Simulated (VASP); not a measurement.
# Ni (Fm-3m) in VASP: further runs, part 2 of 2

VASP 6.6.1.

**4. Single point, r2SCAN, collinear spin, ferromagnetic start**

File POSCAR:

```
Ni
1.0
    0.0000000000      1.7659800000      1.7659800000
    1.7659800000      0.0000000000      1.7659800000
    3.5319600000      3.5319600000      0.0000000000
Ni
2
Direct
    0.0000000000      0.0000000000      0.0000000000
    0.0000000000      0.0000000000      0.5000000000
```

File INCAR.step1:

```
PREC     = Accurate       # precision mode
ENCUT    = 520            # plane-wave cutoff, eV
ISMEAR   = -1             # smearing method
SIGMA    = 0.05           # smearing width, eV
LREAL    = F              # projectors in reciprocal space
LASPH    = T              # aspherical terms in the spheres
NELM     = 150            # most SCF steps
ISPIN    = 2              # spin polarisation
MAGMOM   = 2 2            # initial moments
LMAXMIX  = 4              # l up to which the mixer works
NBANDS   = 21             # bands
GGA      = PE             # functional
ALGO     = Normal         # electronic algorithm
EDIFF    = 1E-4           # SCF threshold, eV
LWAVE    = T              # write WAVECAR
LCHARG   = F              # write CHGCAR
```

File INCAR.step2:

```
PREC     = Accurate       # precision mode
ENCUT    = 520            # plane-wave cutoff, eV
EDIFF    = 1E-6           # SCF threshold, eV
ISMEAR   = -1             # smearing method
SIGMA    = 0.05           # smearing width, eV
LREAL    = F              # projectors in reciprocal space
LASPH    = T              # aspherical terms in the spheres
NELM     = 150            # most SCF steps
ALGO     = Normal         # electronic algorithm
ISIF     = 2              # what is computed and relaxed
LWAVE    = F              # write WAVECAR
LCHARG   = F              # write CHGCAR
ISPIN    = 2              # spin polarisation
MAGMOM   = 2 2            # initial moments
LORBIT   = 11             # projections on sites
LMAXMIX  = 4              # l up to which the mixer works
METAGGA  = R2SCAN         # meta-GGA
LMIXTAU  = T            
NBANDS   = 21             # bands
ISTART   = 1
```

File KPOINTS:

```
regular mesh
0
Gamma
  12 12 6
```

Potentials or basis: VASP PAW PBE potentials, release 64 (Ni).

Run with:

```bash
cat potpaw_PBE.64/Ni/POTCAR > POTCAR
cp INCAR.step1 INCAR
mpirun -np 1 vasp_std > vasp.out
cp INCAR.step2 INCAR
mpirun -np 1 vasp_std > vasp.out
```

OUTCAR:

```text
PREC = Accurate
   ENCUT = 520
   EDIFF = 1E-6
   ISMEAR = -1
   LREAL = F
   LASPH = T
   NELM = 150
   ISIF = 2
   ISPIN = 2
   LORBIT = 11
   METAGGA = R2SCAN
   ISTART = 1

 ion  position               nearest neighbor table
   1  0.000  0.000  0.000-   2 2.50   2 2.50   2 2.50   2 2.50   2 2.50   2 2.50
   2  0.000  0.000  0.500-   1 2.50   1 2.50   1 2.50   1 2.50   1 2.50   1 2.50

  LATTYP: Found a trigonal (rhomboedric) cell.
 ALAT       =     4.3257498960
 COS(alpha) =     0.8333333333

[... 1415 lines left out ...]
  external PRESSURE =     -86.9829266 kB  Pullay stress =       0.0000000 kB

 VOLUME and BASIS-vectors are now :
 -----------------------------------------------------------------------------
  energy-cutoff  :      520.00
  volume of cell :       22.03
      direct lattice vectors                 reciprocal lattice vectors
     0.000000000  1.765980000  1.765980000    -0.283128914  0.283128914  0.283128914
     1.765980000  0.000000000  1.765980000     0.283128914 -0.283128914  0.283128914
     3.531960000  3.531960000  0.000000000     0.141564457  0.141564457 -0.141564457

 POSITION                                       TOTAL-FORCE (eV/Angst)
 -----------------------------------------------------------------------------------
      0.00000      0.00000      0.00000        -0.000000     -0.000000     -0.000000
      1.76598      1.76598      0.00000         0.000000      0.000000      0.000000
 -----------------------------------------------------------------------------------
    total drift:                               -0.000000     -0.000000      0.000000

  FREE ENERGIE OF THE ION-ELECTRON SYSTEM (eV)
  ---------------------------------------------------
  free  energy   TOTEN  =       -23.8796052361 eV

  energy  without entropy=      -23.8624454172  energy(sigma->0) =      -23.87102533

 total charge

# of ion       s       p       d       tot
------------------------------------------
    1        0.509   0.507   8.307   9.323
    2        0.509   0.507   8.307   9.323
--------------------------------------------------
tot          1.018   1.014  16.615  18.646

 magnetization (x)

# of ion       s       p       d       tot
------------------------------------------
    1       -0.011  -0.046   0.816   0.759
    2       -0.011  -0.046   0.816   0.759
--------------------------------------------------
tot         -0.021  -0.092   1.631   1.518
```

It took 3 min on 1 thread of Intel Xeon 6975P-C (Granite Rapids), shared host; peak memory 0.2 GiB.

Results:

* Free energy: -23.8796 eV
* Pressure: -8.7 GPa
* Net moment: 1.46 μB per cell
* Site moments: Ni +0.76 μB
* Valence electrons inside the program's atomic spheres: Ni 9.32

Levels at points of the mesh, in eV from the Fermi level:
Spin up:
```
           k point  band 7  band 8  band 9  band 10  band 11  band 12  band 13  band 14  band 15  band 16
(0.00, 0.00, 0.00)   -2.83   -1.64   -1.64    -1.07    -1.07    -0.37     5.55    22.89    24.44    25.41
(0.50, 0.00, 0.00)   -1.07   -1.01   -1.01    -0.95    -0.37     2.48     5.55     9.24    15.29    15.29
(0.00, 0.00, 0.50)   -2.67   -2.67   -1.61    -1.61    -1.61    -1.61    14.68    14.68    24.52    24.52
(0.50, 0.00, 0.50)   -1.99   -1.99   -1.03    -1.03     2.04     2.04     8.53     8.53    14.85    14.85
```
Spin down:
```csv
k point,band 7,band 8,band 9,band 10,band 11,band 12
"(0.00, 0.00, 0.00)",-1.56,-0.89,-0.89,-0.61,0.19,0.19
"(0.50, 0.00, 0.00)",-0.16,0.19,0.19,0.56,0.56,2.21
"(0.00, 0.00, 0.50)",-1.54,-1.54,-0.59,-0.59,-0.59,-0.59
"(0.50, 0.00, 0.50)",-1.04,-1.04,0.28,0.28,2.58,2.58
```

Caveat: the cell stands under tension; the PAW data sets were made with another functional, which shifts forces and pressure a little.

**5. Single point, r2SCAN, collinear spin, ferromagnetic start**

POSCAR is that of step 4.

File INCAR.step1:

```
PREC = Accurate
ENCUT = 520
ISMEAR = -1
SIGMA = 0.05
LREAL = False
LASPH = True
NELM = 150
ISPIN = 2
MAGMOM = 0.2 0.2
LMAXMIX = 4
NBANDS = 21
GGA = PE
ALGO = Normal
EDIFF = 1E-4
LWAVE = True
LCHARG = False
```

File INCAR.step2:

```
PREC = Accurate
ENCUT = 520
EDIFF = 1E-6
ISMEAR = -1
SIGMA = 0.05
LREAL = False
LASPH = True
NELM = 150
ALGO = Normal
ISIF = 2
LWAVE = False
LCHARG = False
ISPIN = 2
MAGMOM = 0.2 0.2
LORBIT = 11
LMAXMIX = 4
METAGGA = R2SCAN
LMIXTAU = True
NBANDS = 21
ISTART = 1
```

File KPOINTS:

```
Automatic mesh
0
Gamma
  12 12 6
```

Potentials or basis: VASP PAW PBE potentials, release 64 (Ni).

Run with:

```bash
cat potpaw_PBE.64/Ni/POTCAR > POTCAR
cp INCAR.step1 INCAR
mpirun -np 1 vasp_std > vasp.out
cp INCAR.step2 INCAR
mpirun -np 1 vasp_std > vasp.out
```

OUTCAR:

```text
PREC = Accurate
   ENCUT = 520
   EDIFF = 1E-6
   ISMEAR = -1
   LREAL = False
   LASPH = True
   NELM = 150
   ISIF = 2
   ISPIN = 2
   LORBIT = 11
   METAGGA = R2SCAN
   ISTART = 1

 ion  position               nearest neighbor table
   1  0.000  0.000  0.000-   2 2.50   2 2.50   2 2.50   2 2.50   2 2.50   2 2.50
   2  0.000  0.000  0.500-   1 2.50   1 2.50   1 2.50   1 2.50   1 2.50   1 2.50

  LATTYP: Found a trigonal (rhomboedric) cell.
 ALAT       =     4.3257498960
 COS(alpha) =     0.8333333333

  Lattice vectors:

 A1 = (   3.5319600000,   1.7659800000,  -1.7659800000)
 A2 = (   1.7659800000,   1.7659800000,  -3.5319600000)
 A3 = (   1.7659800000,   3.5319600000,  -1.7659800000)

Analysis of symmetry for initial positions (statically):
=====================================================================
 Subroutine PRICEL returns following result:

  LATTYP: Found a face centered cubic cell.
 ALAT       =     3.5319600000
[... 12 lines left out ...]
 Subroutine GETGRP returns: Found 12 space group operations
 (whereof 12 operations were pure point group operations)
 out of a pool of 12 trial point group operations.

The static configuration has the point symmetry D_3d.

Analysis of symmetry for dynamics (positions and initial velocities):
=====================================================================
 Subroutine PRICEL returns following result:

  LATTYP: Found a face centered cubic cell.
 ALAT       =     3.5319600000
[... 12 lines left out ...]
 Subroutine GETGRP returns: Found 12 space group operations
 (whereof 12 operations were pure point group operations)
 out of a pool of 12 trial point group operations.

The dynamic configuration has the point symmetry D_3d.

Analysis of structural, dynamic, and magnetic symmetry:
=====================================================================
 Subroutine PRICEL returns following result:

  LATTYP: Found a face centered cubic cell.
 ALAT       =     3.5319600000
[... 12 lines left out ...]
 Subroutine GETGRP returns: Found 12 space group operations
 (whereof 12 operations were pure point group operations)
 out of a pool of 12 trial point group operations.

The overall configuration has the point symmetry D_3d.

 Subroutine INISYM returns: Found 12 space group operations
 (whereof 12 operations are pure point group operations),
 and found     2 'primitive' translations

----------------------------------------------------------------------------------------

                                     Primitive cell

  volume of cell :      11.0151

  direct lattice vectors                    reciprocal lattice vectors
     0.000000000  1.765980000  1.765980000    -0.283128914  0.283128914  0.283128914
     1.765980000  0.000000000  1.765980000     0.283128914 -0.283128914  0.283128914
     1.765980000  1.765980000  0.000000000     0.283128914  0.283128914 -0.283128914

  length of vectors
     2.497472867  2.497472867  2.497472867     0.490393665  0.490393665  0.490393665

  position of ions in fractional coordinates (direct lattice)
     0.000000000  0.000000000  0.000000000

  ion indices of the primitive-cell ions
   primitive index   ion index
                 1           1

----------------------------------------------------------------------------------------

 KPOINTS: Automatic mesh

Automatic generation of k-mesh.
 Grid dimensions read from file:
[... 73 lines left out ...]
   NGXF,Y,Z  is equivalent  to a cutoff of  26.63, 26.63, 26.63 a.u.
 SYSTEM =  unknown system
   PREC   = accura    normal or accurate (medium, high low for compatibility)
   ISTART =      1    job   : 0-new  1-cont  2-samecut
   ICHARG =      0    charge: 1-file 2-atom 10-const
   ISPIN  =      2    spin polarized calculation?
   LNONCOLLINEAR =      F non collinear calculations
   LSORBIT =      F    spin-orbit coupling
   LASPH  =      T    aspherical Exc in radial PAW
   ENCUT  =  520.0 eV  38.22 Ry    6.18 a.u.   4.64  4.64  9.29*2*pi/ulx,y,z
   NELM   =    150;   NELMIN=  2; NELMDL=  0     # of ELM steps
   EDIFF  = 0.1E-05   stopping-criterion for ELM
   LREAL  =      F    real-space projection
   EDIFFG = 0.1E-04   stopping-criterion for IOM
   NSW    =      0    number of steps for IOM
   IBRION =     -1    ionic relax: 0-MD 1-quasi-New 2-CG
   NFREE  =      0    steps in history (QN), initial steepest desc. (CG)
   ISIF   =      2    stress and relaxation
   ISYM   =      2    0-nonsym 1-usesym 2-fastsym
   POTIM  = 0.5000    time-step for ionic-motion
   TEBEG  =    0.0;   TEEND  =   0.0 temperature during run
   PSTRESS=    0.0 pullay stress
   NELECT =      20.0000    total number of electrons
   NUPDOWN=      -1.0000    fix difference up-down
   EMIN   =  10.00;   EMAX   =-10.00  energy-range for DOS
   EFERMI =   0.00;   METHOD = LEGACY
   ISMEAR =    -1;   SIGMA  =   0.05  broadening in eV -4-tet -1-fermi 0-gaus
   EFERMI_NEDOS =   21; number of points for ismear=-14 and -15
   IALGO  =     38    algorithm
   IMIX   =      4    mixing-type and parameters
     AMIX     =   0.40;   BMIX     =  1.00
     AMIX_MAG =   1.60;   BMIX_MAG =  1.00
  volume/ion in A,a.u.               =      11.02        74.33
  Fermi-wavevector in a.u.,A,eV,Ry     =   1.585182  2.995559 34.188734  2.512801
  Thomas-Fermi vector in A             =   2.684686
   LORBIT       =     11    0 simple, 1 ext, 2 COOP (PROOUT), +10 PAW based schemes
   METAGGA = R2SCAN    functional components
   LHFCALC =     F    Hartree Fock is set to
   AEXX    =    0.0000 exact exchange contribution
   IVDW    =     0    specifies the selected vdW correction
   LEPSILON=     F    determine dielectric tensor
   LRPA    =     F    only Hartree local field effects (RPA)
 spin polarized calculation
  energy-cutoff  :      520.00
  volume of cell :       22.03
 maximum number of plane-waves:       609
   NGX =  9   NGY =  9   NGZ = 19

 number of electron      20.0000020 magnetization       1.4641949

 Free energy of the ion-electron system (eV)
  ---------------------------------------------------
  ext. energy  EPLUGINS =         0.00000000
  ---------------------------------------------------
  free energy    TOTEN  =       -23.87960524 eV

  energy without entropy =      -23.86244542  energy(sigma->0) =      -23.87102533

 E-fermi :   9.1479     XC(G=0): -14.3011

 val. band max:        9.0861702212   @ k =   0.3333   0.2500   0.1667
 cond. band min:       9.1597033348   @ k =  -0.2500   0.0000   0.1667
 fundamental gap:      0.0735331136
 Fermi energy:         9.1479154584

 spin component 1

 k-point     1 :       0.0000    0.0000    0.0000
  band No.  band energies     occupation
      1      -0.1594      1.00000
      2       3.9333      1.00000
      3       6.2270      1.00000
      4       6.2271      1.00000
      5       6.2271      1.00000
      6       6.3140      1.00000
[... 565 lines left out ...]
     20      32.7169      0.00000
     21      37.8340      0.00000

 [... further k-points ...]

 spin component 2

 k-point     1 :       0.0000    0.0000    0.0000
  band No.  band energies     occupation
      1      -0.4352      1.00000
      2       4.6181      1.00000
      3       7.2400      1.00000
      4       7.2401      1.00000
      5       7.5883      1.00000
      6       7.5883      1.00000
[... 565 lines left out ...]
     20      32.8538      0.00000
     21      38.1482      0.00000

 [... further k-points ...]
[... 5 lines left out ...]
  --------------------------------------------------------------------------------------
  -------------------------------------------------------------------------------------
  Total       -1.1960758     -1.1960758     -1.1960758     -0.0000892      0.0000892      0.0000892
  in kB      -86.9865219    -86.9865219    -86.9865219     -0.0064886      0.0064886      0.0064886
  external PRESSURE =     -86.9865219 kB  Pullay stress =       0.0000000 kB

 VOLUME and BASIS-vectors are now :
 -----------------------------------------------------------------------------
  energy-cutoff  :      520.00
  volume of cell :       22.03
      direct lattice vectors                 reciprocal lattice vectors
     0.000000000  1.765980000  1.765980000    -0.283128914  0.283128914  0.283128914
     1.765980000  0.000000000  1.765980000     0.283128914 -0.283128914  0.283128914
     3.531960000  3.531960000  0.000000000     0.141564457  0.141564457 -0.141564457

 POSITION                                       TOTAL-FORCE (eV/Angst)
 -----------------------------------------------------------------------------------
      0.00000      0.00000      0.00000        -0.000000     -0.000000     -0.000000
      1.76598      1.76598      0.00000         0.000000      0.000000      0.000000
 -----------------------------------------------------------------------------------
    total drift:                               -0.000000     -0.000000      0.000000

  FREE ENERGIE OF THE ION-ELECTRON SYSTEM (eV)
  ---------------------------------------------------
  free  energy   TOTEN  =       -23.8796052361 eV

  energy  without entropy=      -23.8624454198  energy(sigma->0) =      -23.87102533

 total charge

# of ion       s       p       d       tot
------------------------------------------
    1        0.509   0.507   8.307   9.323
    2        0.509   0.507   8.307   9.323
--------------------------------------------------
tot          1.018   1.014  16.615  18.646

 magnetization (x)

# of ion       s       p       d       tot
------------------------------------------
    1       -0.011  -0.046   0.816   0.759
    2       -0.011  -0.046   0.816   0.759
--------------------------------------------------
tot         -0.021  -0.092   1.631   1.518
```

Wall time 2.9 min (1 thread of Intel Xeon 6975P-C (Granite Rapids), shared host); peak memory 0.2 GiB.

What came out:

| Item | Value |
| --- | --- |
| Free energy | -23.8796 eV |
| Pressure | -8.7 GPa |
| Net moment | 1.46 μB per cell |
| Site moments | Ni +0.76 μB |
| Valence electrons inside the program's atomic spheres | Ni 9.32 |

Levels at points of the mesh, in eV from the Fermi level:
Spin up:
| k point | band 8 | band 9 | band 10 | band 11 | band 12 | band 13 | band 14 | band 15 |
| --- | --- | --- | --- | --- | --- | --- | --- | --- |
| (0.00, 0.00, 0.00) | -1.64 | -1.64 | -1.07 | -1.07 | -0.37 | 5.55 | 22.89 | 24.44 |
| (0.50, 0.00, 0.00) | -1.01 | -1.01 | -0.95 | -0.37 | 2.48 | 5.55 | 9.24 | 15.29 |
| (0.00, 0.00, 0.50) | -2.67 | -1.61 | -1.61 | -1.61 | -1.61 | 14.68 | 14.68 | 24.52 |
| (0.50, 0.00, 0.50) | -1.99 | -1.03 | -1.03 | 2.04 | 2.04 | 8.53 | 8.53 | 14.85 |
Spin down:
```
           k point  band 5  band 6  band 7  band 8  band 9  band 10  band 11  band 12  band 13  band 14
(0.00, 0.00, 0.00)   -1.56   -1.56   -1.56   -0.89   -0.89    -0.61     0.19     0.19     6.25    22.76
(0.50, 0.00, 0.00)   -1.91   -0.61   -0.16    0.19    0.19     0.56     0.56     2.21     6.25     9.58
(0.00, 0.00, 0.50)   -1.54   -1.54   -1.54   -1.54   -0.59    -0.59    -0.59    -0.59    14.90    14.90
(0.50, 0.00, 0.50)   -1.82   -1.82   -1.04   -1.04    0.28     0.28     2.58     2.58     8.84     8.84
```

Caveat: the cell stands under tension; the PAW data sets were made with another functional, which shifts forces and pressure a little.
